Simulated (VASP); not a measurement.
Set up this calculation in VASP 6.6.1, as the native input.

- Task: single point
- Functional: PBEsol
- Dispersion: D3(BJ)
- Potentials or basis: VASP PAW PBE potentials, release 64 (C)
- Cutoff: 600 eV
- k mesh: 18 × 12 × 10
- Occupations: gaussian, width 0.15 eV
- Spin: no spin polarisation
- Dipole correction: no
- Further INCAR settings: ALGO = Normal; EDIFF = 1e-06; NBANDS = 16

The structure of C lies in POSCAR:

```
C
1.0
   -2.4576582504      0.0000000000      0.0000000000
    0.0000000000      0.0000000000     -3.5294825081
    0.0000000000     -4.2567889574      0.0000000000
C
4
Direct
    0.5000000000      0.0000000000      0.1596191010
    0.0000000000      0.0000000000      0.6455239695
    0.0000000000      0.0000000000      0.3403808990
    0.5000000000      0.0000000000      0.8544760305
```

This cell differs from its parent crystal: atoms displaced along several vibrational modes.

One way to write it, as run:

INCAR

```
SYSTEM = C
PREC     = Accurate       ! precision mode
ENCUT    = 600            ! plane-wave cutoff, eV
EDIFF    = 1E-6           ! SCF threshold, eV
ISMEAR   = 0              ! smearing method
SIGMA    = 0.15           ! smearing width, eV
LREAL    = .False.        ! projectors in reciprocal space
LASPH    = .True.         ! aspherical terms in the spheres
NELM     = 120            ! most SCF steps
ALGO     = Normal         ! electronic algorithm
ISIF     = 2              ! what is computed and relaxed
LWAVE    = .False.        ! write WAVECAR
LCHARG   = .False.        ! write CHGCAR
GGA      = PS             ! functional
IVDW     = 12             ! dispersion correction
NBANDS   = 16             ! bands
GGA_COMPAT= .False.
```

KPOINTS

```
regular mesh
0
Gamma
  18 12 10
  0 0 0
```

Potentials or basis: VASP PAW PBE potentials, release 64 (C).

Run with:

```console
$ cat potpaw_PBE.64/C/POTCAR > POTCAR
$ mpirun -np 1 vasp_std > vasp.out
```

Results of the run:

The pressure is 8.1 GPa. The largest force is 9.649 eV/Å, the band gap on the k mesh is zero (bands 8 and 9 overlap by 0.71 eV) and the dispersion energy per atom is -0.104 eV.

Caveat: the cell differs from its parent crystal (atoms displaced along several vibrational modes); the stress differs along the axes, from -3 to 28 GPa; the PAW data sets were made with another functional, which shifts forces and pressure a little.

It took 4.9 min on 1 thread of AMD EPYC 9755 128-Core Processor, on a shared host, peak memory 0.29 GiB.
